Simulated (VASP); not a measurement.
AlGa3AsP3:

```
CELL_PARAMETERS angstrom
10.99478 0.00000 0.00000
0.00000 10.99478 0.00000
0.00000 0.00000 10.99478
ATOMIC_POSITIONS crystal
Al 0.99999 0.99915 0.99808
Al 0.49894 0.50140 0.00030
Al 0.75040 0.24982 0.99846
Al 0.75008 0.75087 0.99776
Al 0.74843 0.00166 0.24739
Al 0.75159 0.50182 0.25176
Al 0.00198 0.25174 0.24991
Al 0.99950 0.75102 0.24669
Ga 0.99899 0.99684 0.50129
Ga 0.99843 0.50263 0.00081
Ga 0.00027 0.50232 0.49577
Ga 0.49957 0.00097 0.00130
Ga 0.49959 0.00025 0.49979
Ga 0.50489 0.49851 0.49982
Ga 0.25046 0.24695 0.00010
Ga 0.25195 0.25011 0.50001
Ga 0.25013 0.74797 0.00106
Ga 0.25006 0.74927 0.49866
Ga 0.74958 0.24905 0.50010
Ga 0.75260 0.74820 0.50145
Ga 0.25120 0.99743 0.24949
Ga 0.24957 0.00052 0.75053
Ga 0.24963 0.49950 0.24988
Ga 0.24925 0.49696 0.75040
Ga 0.75131 0.00061 0.74699
Ga 0.75080 0.49962 0.75056
Ga 0.99736 0.24935 0.75008
Ga 0.00102 0.75074 0.75244
Ga 0.49875 0.24774 0.24969
Ga 0.50005 0.25075 0.75091
Ga 0.49762 0.75094 0.25071
Ga 0.50017 0.75335 0.74783
As 0.12280 0.12211 0.12345
As 0.12753 0.62576 0.12401
As 0.37277 0.87563 0.12662
As 0.37732 0.12675 0.37613
As 0.37308 0.62401 0.37805
As 0.87703 0.62271 0.37523
As 0.12561 0.37537 0.37313
As 0.12301 0.87480 0.37537
P 0.12547 0.12623 0.62248
P 0.12751 0.62922 0.62584
P 0.62278 0.12621 0.12632
P 0.62927 0.12875 0.62302
P 0.62700 0.62322 0.12733
P 0.62408 0.62596 0.62540
P 0.37665 0.37236 0.12696
P 0.37909 0.37350 0.62449
P 0.37610 0.87465 0.62606
P 0.87285 0.37709 0.12437
P 0.87386 0.37826 0.62924
P 0.87384 0.87706 0.12619
P 0.87565 0.87625 0.62575
P 0.37791 0.12842 0.87335
P 0.37270 0.62354 0.87481
P 0.87508 0.12933 0.37635
P 0.87169 0.12039 0.87483
P 0.88055 0.62781 0.87296
P 0.12531 0.37637 0.87256
P 0.12714 0.87600 0.87390
P 0.62656 0.37742 0.37230
P 0.62321 0.37494 0.87504
P 0.62627 0.87396 0.37588
P 0.62639 0.87629 0.87385
```

| Property | Result |
| --- | --- |
| Program | VASP 6.6.1 |
| Task | relaxation of volume and atoms at fixed shape |
| Functional | PBEsol |
| Potentials or basis | VASP PAW PBE potentials, release 64 (Al, Ga_d, As, P) |
| Cutoff | 600 eV |
| k mesh | 1 × 1 × 1, shifted |
| Occupations | fermi-dirac, width 0.05 eV |
| Spin | no spin polarisation |

At the start: pressure 0.4 GPa; volume 20.77 Å³/atom.

Problem. Where does the relaxation end?

Solution. Over 12 steps the energy falls by 17.2 meV/atom and the volume is 20.79 Å³/atom (+0.1 %); space group P1 (No. 1, to 0.1 Å) before and after.

The path:
```
step  energy change (eV)  largest force (eV/Å)  pressure (GPa)  volume (Å³)
   1              0.0000                1.7303            0.39      1329.11
   2             -0.8279                0.4300           -0.38      1338.82
   3             -0.8655                0.5100           -0.55      1341.44
   4             -1.0039                0.2316            0.21      1328.19
   5             -1.0181                0.2253            0.59      1322.20
   6             -1.0786                0.1831           -0.03      1331.94
   7             -1.0794                0.1797           -0.11      1333.17
   8             -1.0923                0.0652           -0.03      1331.62
   9             -1.0930                0.0732            0.02      1331.15
  10             -1.0960                0.0353            0.00      1331.34
  11             -1.0968                0.0347           -0.02      1331.49
  12             -1.0979                0.0199            0.03      1330.84
```

Final structure:
```xyz
64
Lattice="10.9996 0.0000 0.0000 0.0000 10.9996 0.0000 0.0000 0.0000 10.9996" Properties=species:S:1:pos:R:3 pbc="T T T"
Al   10.9596   10.9625   10.9323
Al    5.5050    5.5124   10.9803
Al    8.2448    2.7465   10.9727
Al    8.2389    8.2496   10.9765
Al    8.2369    0.0166    2.7577
Al    8.2159    5.4682    2.7119
Al   10.9176    2.7539    2.7463
Al   10.9505    8.2866    2.7054
Ga   10.9551    0.0507    5.5544
Ga   10.9665    5.4588   10.9362
Ga    0.0063    5.5136    5.5883
Ga    5.5427    0.0493   10.9481
Ga    5.5500   10.9667    5.5466
Ga    5.5566    5.4560    5.5511
Ga    2.7872    2.7831   10.9450
Ga    2.7630    2.7478    5.5899
Ga    2.7633    8.2456   10.8990
Ga    2.7589    8.2492    5.5855
Ga    8.2508    2.7609    5.5110
Ga    8.2247    8.2832    5.5554
Ga    2.7580    0.0085    2.7508
Ga    2.7567    0.0148    8.2488
Ga    2.7964    5.4598    2.7144
Ga    2.7589    5.4939    8.2536
Ga    8.2472    0.0069    8.2413
Ga    8.2520    5.5097    8.2567
Ga   10.9922    2.7480    8.2557
Ga    0.0015    8.2549    8.2470
Ga    5.5414    2.7813    2.7168
Ga    5.5194    2.7532    8.2473
Ga    5.5862    8.2546    2.7609
Ga    5.5015    8.2505    8.2543
As    1.3547    1.3848    1.3328
As    1.3726    6.8638    1.3282
As    4.1601    9.6231    1.3414
As    4.1635    1.3858    4.1515
As    4.1623    6.8645    4.1521
As    9.5991    6.8702    4.1442
As    1.3699    4.1151    4.1512
As    1.3537    9.6350    4.1622
P     1.3649    1.3824    6.9095
P     1.3835    6.8763    6.9235
P     6.8901    1.3896    1.3597
P     6.8921    1.3837    6.8836
P     6.8836    6.8721    1.3515
P     6.8814    6.8799    6.9027
P     4.1579    4.1189    1.3384
P     4.1465    4.1252    6.9092
P     4.1418    9.6337    6.9074
P     9.5962    4.1224    1.3364
P     9.6162    4.1250    6.9015
P     9.5793    9.6480    1.3439
P     9.6182    9.6366    6.9002
P     4.1433    1.3919    9.5965
P     4.1390    6.8640    9.5921
P     9.5932    1.3812    4.1472
P     9.6094    1.3753    9.5996
P     9.6226    6.8809    9.6070
P     1.3764    4.1202    9.5957
P     1.3786    9.6272    9.5843
P     6.8897    4.1145    4.1288
P     6.8785    4.1329    9.6144
P     6.9034    9.6335    4.1497
P     6.8803    9.6347    9.6006
```

Caveat: the PAW data sets were made with another functional, which shifts forces and pressure a little.

The PBEsol cell relaxation behind this (64 atoms in its input) took 43 min of wall time on one NVIDIA H100 GPU, with one MPI rank of AMD EPYC 7R13 (Zen 3). Command: `mpirun -np 1 vasp_std > vasp.out`. The host and GPU were shared, so the time is rough.
